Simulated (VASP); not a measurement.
# Zr3MoRh (Pm-3m) in VASP: single point with PBE

Aim: the single point of Zr3MoRh with PBE.

Program: VASP 6.6.1. These are calculated values, not measurements. Logs are shortened: lines on timing, memory, paths and dates and some standing lists are left out, and cuts for length are marked.

## Step 1: The cell of the first run

Symmetry: Pm-3m, No. 221, cubic system. The conventional cell has a = 4.923 Å, b = 4.923 Å, c = 4.923 Å, α = 90.00°, β = 90.00°, γ = 90.00°. Zr (site symmetry 4/mmm) has 2 Rh at 2.46 Å within 3.3 Å. Mo (site symmetry m-3m) has 12 Zr at 3.48 Å and 8 Rh at 4.26 Å within 4.6 Å. Rh (site symmetry m-3m) has 6 Zr at 2.46 Å within 3.3 Å.

## Step 2: Single point, PBE

INCAR

```
SYSTEM = Zr3MoRh
PREC     = Accurate       ! precision mode
ENCUT    = 500            ! plane-wave cutoff, eV
EDIFF    = 1E-6           ! SCF threshold, eV
ISMEAR   = 0              ! smearing method
SIGMA    = 0.1            ! smearing width, eV
LREAL    = .False.        ! projectors in reciprocal space
LASPH    = .True.         ! aspherical terms in the spheres
NELM     = 120            ! most SCF steps
ALGO     = Normal         ! electronic algorithm
ISIF     = 2              ! what is computed and relaxed
LWAVE    = .False.        ! write WAVECAR
LCHARG   = .False.        ! write CHGCAR
GGA      = PE             ! functional
NBANDS   = 40             ! bands
GGA_COMPAT= .False.
```

KPOINTS

```
Automatic mesh
0
Gamma
  6 6 6
  0 0 0
```

POSCAR

```
Zr3MoRh
1.0
    4.9231100333      0.0000000000      0.0000000000
    0.0000000000      4.9231100333      0.0000000000
    0.0000000000      0.0000000000      4.9231100333
Zr Mo Rh
3 1 1
Direct
    0.0000000000      0.5000000000      0.5000000000
    0.5000000000      0.0000000000      0.5000000000
    0.5000000000      0.5000000000      1.0000000000
    1.0000000000      0.0000000000      0.0000000000
    0.5000000000      0.5000000000      0.5000000000
```

Potentials or basis: VASP PAW PBE potentials, release 64 (Zr_sv, Mo_sv, Rh_pv).

Launch:

```
$ cat potpaw_PBE.64/Zr_sv/POTCAR potpaw_PBE.64/Mo_sv/POTCAR potpaw_PBE.64/Rh_pv/POTCAR > POTCAR
$ mpirun -np 1 vasp_std > vasp.out
```

OUTCAR:

```text
SYSTEM = Zr3MoRh
   PREC = Accurate
   ENCUT = 500
   EDIFF = 1E-6
   ISMEAR = 0
   LREAL = .False.
   LASPH = .True.
   NELM = 120
   ISIF = 2
   GGA = PE

 ion  position               nearest neighbor table
   1  0.000  0.500  0.500-   5 2.46   5 2.46   4 3.48   2 3.48   3 3.48   4 3.48   2 3.48   4 3.48
                             4 3.48   2 3.48   3 3.48   3 3.48   3 3.48   2 3.48
   2  0.500  0.000  0.500-   5 2.46   5 2.46   4 3.48   1 3.48   3 3.48   4 3.48   1 3.48   3 3.48
                             3 3.48   3 3.48   1 3.48   4 3.48   4 3.48   1 3.48
   3  0.500  0.500  0.000-   5 2.46   5 2.46   4 3.48   1 3.48   1 3.48   2 3.48   2 3.48   2 3.48
                             4 3.48   2 3.48   1 3.48   4 3.48   1 3.48   4 3.48
   4  0.000  0.000  0.000-   1 3.48   2 3.48   3 3.48   1 3.48   2 3.48   1 3.48   3 3.48   1 3.48
                             2 3.48   3 3.48   2 3.48   3 3.48
   5  0.500  0.500  0.500-   1 2.46   2 2.46   3 2.46   3 2.46   2 2.46   1 2.46

  LATTYP: Found a simple cubic cell.
 ALAT       =     4.9231100333

  Lattice vectors:

 A1 = (   4.9231100333,   0.0000000000,   0.0000000000)
 A2 = (   0.0000000000,   4.9231100333,   0.0000000000)
 A3 = (   0.0000000000,   0.0000000000,   4.9231100333)

Analysis of symmetry for initial positions (statically):
=====================================================================
 Subroutine PRICEL returns:
 Original cell was already a primitive cell.

 Routine SETGRP: Setting up the symmetry group for a
 simple cubic supercell.

 Subroutine GETGRP returns: Found 48 space group operations
 (whereof 48 operations were pure point group operations)
 out of a pool of 48 trial point group operations.

The static configuration has the point symmetry O_h .

Analysis of symmetry for dynamics (positions and initial velocities):
=====================================================================
 Subroutine PRICEL returns:
 Original cell was already a primitive cell.

 Routine SETGRP: Setting up the symmetry group for a
 simple cubic supercell.

 Subroutine GETGRP returns: Found 48 space group operations
 (whereof 48 operations were pure point group operations)
 out of a pool of 48 trial point group operations.

The dynamic configuration has the point symmetry O_h .

 Subroutine INISYM returns: Found 48 space group operations
 (whereof 48 operations are pure point group operations),
 and found     1 'primitive' translations

----------------------------------------------------------------------------------------

                                     Primitive cell

  volume of cell :     119.3215

  direct lattice vectors                    reciprocal lattice vectors
     4.923110033  0.000000000  0.000000000     0.203123634  0.000000000  0.000000000
     0.000000000  4.923110033  0.000000000     0.000000000  0.203123634  0.000000000
     0.000000000  0.000000000  4.923110033     0.000000000  0.000000000  0.203123634

  length of vectors
     4.923110033  4.923110033  4.923110033     0.203123634  0.203123634  0.203123634

  position of ions in fractional coordinates (direct lattice)
     0.000000000  0.500000000  0.500000000
     0.500000000  0.000000000  0.500000000
     0.500000000  0.500000000  0.000000000
     0.000000000  0.000000000  0.000000000
     0.500000000  0.500000000  0.500000000

  ion indices of the primitive-cell ions
   primitive index   ion index
                 1           1
                 2           2
                 3           3
                 4           4
                 5           5

----------------------------------------------------------------------------------------

 KPOINTS: Automatic mesh

Automatic generation of k-mesh.
 Grid dimensions read from file:
 generate k-points for:    6    6    6

 Generating k-lattice:

  Cartesian coordinates                     Fractional coordinates (reciprocal lattice)
     0.033853939  0.000000000  0.000000000     0.166666667  0.000000000  0.000000000
     0.000000000  0.033853939  0.000000000     0.000000000  0.166666667  0.000000000
     0.000000000  0.000000000  0.033853939     0.000000000  0.000000000  0.166666667

  Length of vectors
     0.033853939  0.033853939  0.033853939

  Shift w.r.t. Gamma in fractional coordinates (k-lattice)
     0.000000000  0.000000000  0.000000000

 Subroutine IBZKPT returns following result:
 ===========================================

 Found     20 irreducible k-points:

 Following reciprocal coordinates:
            Coordinates               Weight
  0.000000  0.000000  0.000000      1.000000
  0.166667  0.000000  0.000000      6.000000
  0.333333  0.000000  0.000000      6.000000
  0.500000  0.000000  0.000000      3.000000
  0.166667  0.166667  0.000000     12.000000
  0.333333  0.166667  0.000000     24.000000
[... 12 lines left out ...]
  0.500000  0.500000  0.333333      6.000000
  0.500000  0.500000  0.500000      1.000000
   k-points           NKPTS =     20   k-points in BZ     NKDIM =     20   number of bands    NBANDS=     40
   number of dos      NEDOS =    301   number of ions     NIONS =      5
   total plane-waves  NPLWV =  46656
   dimension x,y,z NGX =    36 NGY =   36 NGZ =   36
   dimension x,y,z NGXF=    72 NGYF=   72 NGZF=   72
   ions per type =               3   1   1
   NGX,Y,Z   is equivalent  to a cutoff of  12.16, 12.16, 12.16 a.u.
   NGXF,Y,Z  is equivalent  to a cutoff of  24.31, 24.31, 24.31 a.u.
 SYSTEM =  Zr3MoRh
   PREC   = accura    normal or accurate (medium, high low for compatibility)
   ISTART =      0    job   : 0-new  1-cont  2-samecut
   ICHARG =      2    charge: 1-file 2-atom 10-const
   ISPIN  =      1    spin polarized calculation?
   LNONCOLLINEAR =      F non collinear calculations
   LSORBIT =      F    spin-orbit coupling
   LASPH  =      T    aspherical Exc in radial PAW
   ENCUT  =  500.0 eV  36.75 Ry    6.06 a.u.   8.98  8.98  8.98*2*pi/ulx,y,z
   NELM   =    120;   NELMIN=  2; NELMDL= -5     # of ELM steps
   EDIFF  = 0.1E-05   stopping-criterion for ELM
   LREAL  =      F    real-space projection
   EDIFFG = 0.1E-04   stopping-criterion for IOM
   NSW    =      0    number of steps for IOM
   IBRION =     -1    ionic relax: 0-MD 1-quasi-New 2-CG
   NFREE  =      0    steps in history (QN), initial steepest desc. (CG)
   ISIF   =      2    stress and relaxation
   ISYM   =      2    0-nonsym 1-usesym 2-fastsym
   POTIM  = 0.5000    time-step for ionic-motion
   TEBEG  =    0.0;   TEEND  =   0.0 temperature during run
   PSTRESS=    0.0 pullay stress
   NELECT =      65.0000    total number of electrons
   NUPDOWN=      -1.0000    fix difference up-down
   EMIN   =  10.00;   EMAX   =-10.00  energy-range for DOS
   EFERMI =   0.00;   METHOD = LEGACY
   ISMEAR =     0;   SIGMA  =   0.10  broadening in eV -4-tet -1-fermi 0-gaus
   EFERMI_NEDOS =   21; number of points for ismear=-14 and -15
   IALGO  =     38    algorithm
   IMIX   =      4    mixing-type and parameters
     AMIX     =   0.40;   BMIX     =  1.00
     AMIX_MAG =   1.60;   BMIX_MAG =  1.00
  volume/ion in A,a.u.               =      23.86       161.04
  Fermi-wavevector in a.u.,A,eV,Ry     =   1.337026  2.526612 24.322286  1.787638
  Thomas-Fermi vector in A             =   2.465606
   LORBIT       =      0    0 simple, 1 ext, 2 COOP (PROOUT), +10 PAW based schemes
   GGA     = PE    functional components
   LHFCALC =     F    Hartree Fock is set to
   AEXX    =    0.0000 exact exchange contribution
   IVDW    =     0    specifies the selected vdW correction
   LEPSILON=     F    determine dielectric tensor
   LRPA    =     F    only Hartree local field effects (RPA)
 non-spin polarized calculation
 Gauss-broadening in eV      SIGMA  =   0.10
  energy-cutoff  :      500.00
  volume of cell :      119.32
 maximum number of plane-waves:      3068
 NGX is ok and might be reduce to    36

 number of electron      65.0000009 magnetization

 Free energy of the ion-electron system (eV)
  ---------------------------------------------------
  ext. energy  EPLUGINS =         0.00000000
  ---------------------------------------------------
  free energy    TOTEN  =       -40.26846987 eV

  energy without entropy =      -40.21509948  energy(sigma->0) =      -40.24178468

 E-fermi :   7.7485     XC(G=0): -10.8376

 val. band max:        7.7354247131   @ k =   0.5000   0.5000   0.5000
 cond. band min:       7.7793072567   @ k =   0.5000   0.5000   0.1667
 fundamental gap:      0.0438825436
 Fermi energy:         7.7485492129

 k-point     1 :       0.0000    0.0000    0.0000
  band No.  band energies     occupation
      1     -52.9316      2.00000
      2     -41.4733      2.00000
      3     -41.4279      2.00000
      4     -41.4279      2.00000
      5     -39.6413      2.00000
      6     -39.6413      2.00000
[... 32 lines left out ...]
     39      10.2177      0.00000
     40      10.8957      0.00000

 k-point     2 :       0.1667    0.0000    0.0000
  band No.  band energies     occupation
      1     -52.9316      2.00000
      2     -41.4792      2.00000
      3     -41.4421      2.00000
      4     -41.4279      2.00000
      5     -39.6412      2.00000
      6     -39.6412      2.00000
[... 32 lines left out ...]
     39      10.1601      0.00000
     40      10.8379      0.00000

 k-point     3 :       0.3333    0.0000    0.0000
  band No.  band energies     occupation
      1     -52.9316      2.00000
      2     -41.5038      2.00000
      3     -41.4558      2.00000
      4     -41.4278      2.00000
      5     -39.6412      2.00000
      6     -39.6412      2.00000
[... 681 lines left out ...]
  band No.  band energies     occupation
      1     -52.9316      2.00000
      2     -41.5197      2.00000
      3     -41.5197      2.00000
      4     -41.5012      2.00000
      5     -39.5617      2.00000
      6     -39.5363      2.00000
[... 32 lines left out ...]
     39       8.6578      0.00000
     40       8.6578      0.00000

 k-point    20 :       0.5000    0.5000    0.5000
  band No.  band energies     occupation
      1     -52.9316      2.00000
      2     -41.5197      2.00000
      3     -41.5197      2.00000
      4     -41.5197      2.00000
      5     -39.5362      2.00000
      6     -39.5362      2.00000
[... 32 lines left out ...]
     39       8.6617      0.00000
     40       8.6617      0.00000

------------------------ aborting loop because EDIFF is reached ----------------------------------------

  FORCE on cell =-STRESS in cart. coord.  units (eV):
  Direction    XX          YY          ZZ          XY          YZ          ZX
  --------------------------------------------------------------------------------------
  -------------------------------------------------------------------------------------
  Total        0.1896663      0.1896663      0.1896663      0.0000000      0.0000000     -0.0000000
  in kB        2.5467252      2.5467252      2.5467252      0.0000000      0.0000000     -0.0000000
  external PRESSURE =       2.5467252 kB  Pullay stress =       0.0000000 kB

 VOLUME and BASIS-vectors are now :
 -----------------------------------------------------------------------------
  energy-cutoff  :      500.00
  volume of cell :      119.32
      direct lattice vectors                 reciprocal lattice vectors
     4.923110033  0.000000000  0.000000000     0.203123634  0.000000000  0.000000000
     0.000000000  4.923110033  0.000000000     0.000000000  0.203123634  0.000000000
     0.000000000  0.000000000  4.923110033     0.000000000  0.000000000  0.203123634

 POSITION                                       TOTAL-FORCE (eV/Angst)
 -----------------------------------------------------------------------------------
      0.00000      2.46156      2.46156         0.000000      0.000000      0.000000
      2.46156      0.00000      2.46156         0.000000      0.000000      0.000000
      2.46156      2.46156      0.00000         0.000000      0.000000      0.000000
      0.00000      0.00000      0.00000         0.000000      0.000000      0.000000
      2.46156      2.46156      2.46156         0.000000      0.000000      0.000000
 -----------------------------------------------------------------------------------
    total drift:                                0.000000      0.000000      0.000000

  FREE ENERGIE OF THE ION-ELECTRON SYSTEM (eV)
  ---------------------------------------------------
  free  energy   TOTEN  =       -40.2684698701 eV

  energy  without entropy=      -40.2150994827  energy(sigma->0) =      -40.24178468
```

Wall time 82 s (1 thread of Intel Xeon (Emerald Rapids), shared host); peak memory 0.25 GiB.

What came out:

| Quantity | Value |
| --- | --- |
| Free energy | -40.2685 eV |
| Pressure | 0.3 GPa |
| Band gap on the k mesh | zero (an odd number of electrons rules out a gap without spin polarisation) |

The gap in the log of VASP goes by the Fermi energy; the results here count the filled bands.